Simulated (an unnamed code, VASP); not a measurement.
# One calculation of Ba2IrO4, two programs

```
Ba Ir O
1.0
    -1.96481    1.96481    6.54604
     1.96481   -1.96481    6.54604
     1.96481    1.96481   -6.54604
Ba Ir O
2 1 4
Cartesian
  0.0000 0.0000 4.6465
  0.0000 0.0000 8.4456
  0.0000 0.0000 0.0000
  0.0000 1.9648 0.0000
  0.0000 0.0000 2.0189
  0.0000 0.0000 11.0732
  1.9648 0.0000 0.0000
```

Alike in both runs: task single point; functional LDA; k mesh 9 × 9 × 9; no spin polarisation.

|  | VASP | unnamed code |
| --- | --- | --- |
| version | VASP 6.6.1 | unnamed code |
| potentials or method | VASP PAW LDA potentials, release 64 (Ba_sv, Ir_sv_GW, O), cutoff 700 eV | plane waves, PAW |
| occupations | fermi-dirac, width 0.1 eV | fermi-dirac |
| valence electrons in the cell | 61 | 61 |

```csv
,VASP,unnamed code,unnamed code less VASP
pressure (GPa),4.1,1.7,-2.40
"traceless stress, the component that is largest in VASP (GPa)",-0.29,-0.47,-0.173
```

LDA's correlation is that of Perdew and Zunger in VASP and of Perdew and Wang (1992) in the unnamed code.

Spin-orbit coupling is off throughout.
